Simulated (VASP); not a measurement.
A run of VASP 6.6.1:

File POSCAR:

```
BiTe3
1.0
    2.1584246170      1.2461670337      8.2913357372
   -2.1584246170      1.2461670337      8.2913357372
    0.0000000000     -2.4923340673      8.2913357372
Bi Te
1 3
Direct
    0.6071274231      0.6071274231      0.6071274231
    0.7767490067      0.7767490067      0.7767490067
    0.0216233451      0.0216233451      0.0216233451
    0.1960012251      0.1960012251      0.1960012251
```

The input INCAR.step1:

```
PREC     = Accurate       # precision mode
ENCUT    = 550            # plane-wave cutoff, eV
ISMEAR   = 0              # smearing method
SIGMA    = 0.05           # smearing width, eV
LREAL    = F              # projectors in reciprocal space
LASPH    = T              # aspherical terms in the spheres
NELM     = 120            # most SCF steps
NBANDS   = 24             # bands
GGA      = PE             # functional
ALGO     = Normal         # electronic algorithm
EDIFF    = 1E-5           # SCF threshold, eV
LWAVE    = T              # write WAVECAR
LCHARG   = F              # write CHGCAR
GGA_COMPAT= F
```

File INCAR.step2:

```
PREC     = Accurate       # precision mode
ENCUT    = 550            # plane-wave cutoff, eV
EDIFF    = 1E-6           # SCF threshold, eV
ISMEAR   = 0              # smearing method
SIGMA    = 0.05           # smearing width, eV
LREAL    = F              # projectors in reciprocal space
LASPH    = T              # aspherical terms in the spheres
NELM     = 120            # most SCF steps
ALGO     = Normal         # electronic algorithm
ISIF     = 2              # what is computed and relaxed
LWAVE    = F              # write WAVECAR
LCHARG   = F              # write CHGCAR
METAGGA  = R2SCAN         # meta-GGA
LMIXTAU  = T            
NBANDS   = 24             # bands
ISTART   = 1            
GGA_COMPAT= F
```

The input KPOINTS:

```
regular mesh
0
Gamma
  10 10 10
```

Potentials or basis: VASP PAW PBE potentials, release 64 (Bi_d, Te).

Run with:

```bash
$ cat potpaw_PBE.64/Bi_d/POTCAR potpaw_PBE.64/Te/POTCAR > POTCAR
$ cp INCAR.step1 INCAR
$ mpirun -np 1 vasp_std > vasp.out
$ cp INCAR.step2 INCAR
$ mpirun -np 1 vasp_std > vasp.out
```

Hardware: 1 thread of AMD EPYC 9R45 96-Core Processor (Zen 5), on a shared host.

Estimate the wall time of this run.

It took 83 min on 1 thread of AMD EPYC 9R45 96-Core Processor (Zen 5), with other jobs on the host, peak memory 0.98 GiB. Counts: k points 116.
